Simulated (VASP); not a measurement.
# GaP (C2) in VASP: single point with PBEsol

Aim: the single point of GaP with PBEsol.

Everything below comes from runs of VASP 6.6.1. Logs are shortened: lines on timing, memory, paths and dates and some standing lists are left out, and cuts for length are marked.

### 1 The cell of the first run

It takes space group C2 (No. 5, monoclinic). The conventional cell has a = 5.415 Å, b = 5.620 Å, c = 3.840 Å, α = 90.00°, β = 133.86°, γ = 90.00°. Ga (site symmetry 2) has 4 P at 2.34 to 2.45 Å within 3.1 Å. Within 3.1 Å of P (site symmetry 2) lie 4 Ga at 2.34 to 2.45 Å.

### 2 Single point, PBEsol (strained and its atoms moved)

INCAR

```
SYSTEM = GaP
ALGO = Normal
EDIFF = 1E-6
ENCUT = 500
GGA = PS
GGA_COMPAT = .False.
ISIF = 2
ISMEAR = 0
LASPH = .True.
LCHARG = .True.
LELF = .True.
LREAL = .False.
LVHAR = .True.
LWAVE = .False.
NBANDS = 16
NELM = 120
PREC = Accurate
SIGMA = 0.02
```

KPOINTS

```
k-points
0
Gamma
  8 8 8
  0 0 0
```

POSCAR

```
GaP
1.0
    0.0232191300      2.7686904850      2.8100052750
    2.7075903800      0.0232191300      2.8100052750
    2.7308095100      2.7919096150      0.0000000000
Ga P
1 1
Direct
   -0.0110081644     -0.0110081644      0.0110081644
    0.7610081644      0.7610081644      0.7389918356
```

Potentials or basis: VASP PAW PBE potentials, release 64 (Ga_d, P).

On the command line:

```
> cat potpaw_PBE.64/Ga_d/POTCAR potpaw_PBE.64/P/POTCAR > POTCAR
> mpirun -np 1 vasp_std > vasp.out
```

OUTCAR:

```text
SYSTEM = GaP
   EDIFF = 1E-6
   ENCUT = 500
   GGA = PS
   ISIF = 2
   ISMEAR = 0
   LASPH = .True.
   LREAL = .False.
   NELM = 120
   PREC = Accurate

 ion  position               nearest neighbor table
   1  0.989  0.989  0.011-   2 2.34   2 2.34   2 2.45   2 2.45
   2  0.761  0.761  0.739-   1 2.34   1 2.34   1 2.45   1 2.45

  LATTYP: Found a base centered monoclinic cell.
 ALAT       =     5.4153798736
 B/A-ratio  =     1.0377869478
 C/A-ratio  =     0.7090401209
 COS(beta)  =    -0.6929485291

  Lattice vectors:

 A1 = (   2.7075903800,   0.0232191300,   2.8100052750)
 A2 = (   2.7075903800,   0.0232191300,  -2.8100052750)
 A3 = (  -2.6843712500,   2.7454713550,   0.0000000000)

Analysis of symmetry for initial positions (statically):
=====================================================================
 Subroutine PRICEL returns:
 Original cell was already a primitive cell.

 Routine SETGRP: Setting up the symmetry group for a
 base centered monoclinic supercell.

 Subroutine GETGRP returns: Found  2 space group operations
 (whereof  2 operations were pure point group operations)
 out of a pool of  4 trial point group operations.

The static configuration has the point symmetry C_2 .

Analysis of symmetry for dynamics (positions and initial velocities):
=====================================================================
 Subroutine PRICEL returns:
 Original cell was already a primitive cell.

 Routine SETGRP: Setting up the symmetry group for a
 base centered monoclinic supercell.

 Subroutine GETGRP returns: Found  2 space group operations
 (whereof  2 operations were pure point group operations)
 out of a pool of  4 trial point group operations.

The dynamic configuration has the point symmetry C_2 .

 Subroutine INISYM returns: Found  2 space group operations
 (whereof  2 operations are pure point group operations),
 and found     1 'primitive' translations

----------------------------------------------------------------------------------------

                                     Primitive cell

  volume of cell :      42.1273

  direct lattice vectors                    reciprocal lattice vectors
     0.023219130  2.768690485  2.810005275    -0.186228104  0.182152558  0.177935609
[... 77 lines left out ...]
   PREC   = accura    normal or accurate (medium, high low for compatibility)
   ISTART =      0    job   : 0-new  1-cont  2-samecut
   ICHARG =      2    charge: 1-file 2-atom 10-const
   ISPIN  =      1    spin polarized calculation?
   LNONCOLLINEAR =      F non collinear calculations
   LSORBIT =      F    spin-orbit coupling
   LASPH  =      T    aspherical Exc in radial PAW
   ENCUT  =  500.0 eV  36.75 Ry    6.06 a.u.   7.19  7.11  7.12*2*pi/ulx,y,z
   NELM   =    120;   NELMIN=  2; NELMDL= -5     # of ELM steps
   EDIFF  = 0.1E-05   stopping-criterion for ELM
   LREAL  =      F    real-space projection
   EDIFFG = 0.1E-04   stopping-criterion for IOM
   NSW    =      0    number of steps for IOM
   IBRION =     -1    ionic relax: 0-MD 1-quasi-New 2-CG
   NFREE  =      0    steps in history (QN), initial steepest desc. (CG)
   ISIF   =      2    stress and relaxation
   ISYM   =      2    0-nonsym 1-usesym 2-fastsym
   POTIM  = 0.5000    time-step for ionic-motion
   TEBEG  =    0.0;   TEEND  =   0.0 temperature during run
   PSTRESS=    0.0 pullay stress
   NELECT =      18.0000    total number of electrons
   NUPDOWN=      -1.0000    fix difference up-down
   EMIN   =  10.00;   EMAX   =-10.00  energy-range for DOS
   EFERMI =   0.00;   METHOD = LEGACY
   ISMEAR =     0;   SIGMA  =   0.02  broadening in eV -4-tet -1-fermi 0-gaus
   EFERMI_NEDOS =   21; number of points for ismear=-14 and -15
   IALGO  =     38    algorithm
   IMIX   =      4    mixing-type and parameters
     AMIX     =   0.40;   BMIX     =  1.00
     AMIX_MAG =   1.60;   BMIX_MAG =  1.00
  volume/ion in A,a.u.               =      21.06       142.14
  Fermi-wavevector in a.u.,A,eV,Ry     =   1.233042  2.330112 20.686201  1.520393
  Thomas-Fermi vector in A             =   2.367788
   LORBIT       =      0    0 simple, 1 ext, 2 COOP (PROOUT), +10 PAW based schemes
   GGA     = PS    functional components
   LHFCALC =     F    Hartree Fock is set to
   AEXX    =    0.0000 exact exchange contribution
   IVDW    =     0    specifies the selected vdW correction
   LEPSILON=     F    determine dielectric tensor
   LRPA    =     F    only Hartree local field effects (RPA)
 non-spin polarized calculation
 Gauss-broadening in eV      SIGMA  =   0.02
  energy-cutoff  :      500.00
  volume of cell :       42.13
 maximum number of plane-waves:      1081
 NGX is ok and might be reduce to    30
   NGX = 15   NGY = 15   NGZ = 15

 number of electron      17.9999997 magnetization

 Free energy of the ion-electron system (eV)
  ---------------------------------------------------
  ext. energy  EPLUGINS =         0.00000000
  ---------------------------------------------------
  free energy    TOTEN  =        -9.83332530 eV

  energy without entropy =       -9.83332530  energy(sigma->0) =       -9.83332530

 E-fermi :   4.7219     XC(G=0):  -9.8455

 val. band max:        4.5782417320   @ k =   0.0000   0.0000   0.0000
 cond. band min:       5.4136928353   @ k =   0.5000  -0.0000   0.0000
 fundamental gap:      0.8354511033
 Fermi energy:         4.7218981823

 k-point     1 :       0.0000    0.0000    0.0000
  band No.  band energies     occupation
      1     -10.3470      2.00000
      2     -10.3423      2.00000
      3     -10.3169      2.00000
      4     -10.2459      2.00000
      5     -10.2420      2.00000
      6      -8.0523      2.00000
[... 433 lines left out ...]
      3     -10.3121      2.00000
      4     -10.2499      2.00000
      5     -10.2385      2.00000
      6      -7.3725      2.00000
[... 8 lines left out ...]
     15      14.1921      0.00000
     16      14.9817      0.00000

 [... further k-points ...]
[... 5 lines left out ...]
  --------------------------------------------------------------------------------------
  -------------------------------------------------------------------------------------
  Total       -0.4927613     -0.8792440     -1.3191828      0.3582755     -0.0000000      0.0000000
  in kB      -18.7406165    -33.4392640    -50.1709476     13.6258748     -0.0000000      0.0000000
  external PRESSURE =     -34.1169427 kB  Pullay stress =       0.0000000 kB

 VOLUME and BASIS-vectors are now :
 -----------------------------------------------------------------------------
  energy-cutoff  :      500.00
  volume of cell :       42.13
      direct lattice vectors                 reciprocal lattice vectors
     0.023219130  2.768690485  2.810005275    -0.186228104  0.182152558  0.177935609
     2.707590380  0.023219130  2.810005275     0.186228104 -0.182152558  0.177935609
     2.730809510  2.791909615  0.000000000     0.183130544  0.179054998 -0.177935609

 POSITION                                       TOTAL-FORCE (eV/Angst)
 -----------------------------------------------------------------------------------
      2.73081      2.79191      5.55814         0.000000      0.000000      0.985359
      4.09621      4.18786      4.27687        -0.000000     -0.000000     -0.985359
 -----------------------------------------------------------------------------------
    total drift:                               -0.000010     -0.000092     -0.000126

  FREE ENERGIE OF THE ION-ELECTRON SYSTEM (eV)
  ---------------------------------------------------
  free  energy   TOTEN  =        -9.8333252960 eV

  energy  without entropy=       -9.8333252960  energy(sigma->0) =       -9.83332530
```

OSZICAR:

```text
N       E                     dE             d eps       ncg     rms          rms(c)
DAV:   1     0.799533139874E+02    0.79953E+02   -0.87769E+03  4928   0.156E+03
DAV:   2    -0.381578015845E+01   -0.83769E+02   -0.79729E+02  5496   0.306E+02
DAV:   3    -0.100069412438E+02   -0.61912E+01   -0.61704E+01  5968   0.651E+01
DAV:   4    -0.101076228932E+02   -0.10068E+00   -0.10066E+00  6024   0.905E+00
DAV:   5    -0.101096395508E+02   -0.20167E-02   -0.20166E-02  6192   0.112E+00    0.395E+00
DAV:   6    -0.987050503807E+01    0.23913E+00   -0.36073E-01  7544   0.110E+01    0.248E+00
DAV:   7    -0.983597096241E+01    0.34534E-01   -0.75225E-02  6536   0.211E+00    0.956E-01
DAV:   8    -0.983310116487E+01    0.28698E-02   -0.11499E-02  5672   0.122E+00    0.156E-01
DAV:   9    -0.983326532973E+01   -0.16416E-03   -0.96504E-04  7112   0.412E-01    0.618E-02
DAV:  10    -0.983329703179E+01   -0.31702E-04   -0.60635E-05  6960   0.809E-02    0.276E-02
DAV:  11    -0.983332540442E+01   -0.28373E-04   -0.29491E-05  5888   0.534E-02    0.605E-03
DAV:  12    -0.983332529604E+01    0.10837E-06   -0.10790E-06  4696   0.107E-02
   1 F= -.98333253E+01 E0= -.98333253E+01  d E =-.864284E-27
```

stdout:

```text
POSCAR found type information on POSCAR GaP
 POSCAR found :  2 types and       2 ions
 scaLAPACK will be used
 -----------------------------------------------------------------------------
|                                                                             |
|                                                                             |
|     You enforced a specific xc type in the INCAR file but a different       |
|     I HOPE YOU KNOW WHAT YOU ARE DOING!                                     |
|                                                                             |
 -----------------------------------------------------------------------------

 LDA part: xc-table for (Slater+PW92), standard interpolation
 POSCAR, INCAR and KPOINTS ok, starting setup
 FFT: planning ... GRIDC
 FFT: planning ... GRID_SOFT
 FFT: planning ... GRID
 WAVECAR not read
 entering main loop
```

It took 1.9 min on 1 thread of AMD EPYC 7R13, shared host; peak memory 0.2 GiB.

What came out:

```
Free energy            : -9.8333 eV
Pressure               : -3.4 GPa
Largest force          : 0.985 eV/Å
Band gap on the k mesh : 0.84 eV, indirect (least direct gap 0.99 eV)
```

Forces on the atoms (eV/Å):
```
Ga   0.000  0.000  0.985
P    0.000  0.000 -0.985
```

Stress tensor (GPa, compression positive):
```
-1.87  1.36  0.00
 1.36 -3.34  0.00
 0.00  0.00 -5.02
```

Caveat: the cell differs from its parent crystal (strained and its atoms moved); the PAW data sets were made with another functional, which shifts forces and pressure a little. A k mesh can miss the band edges.
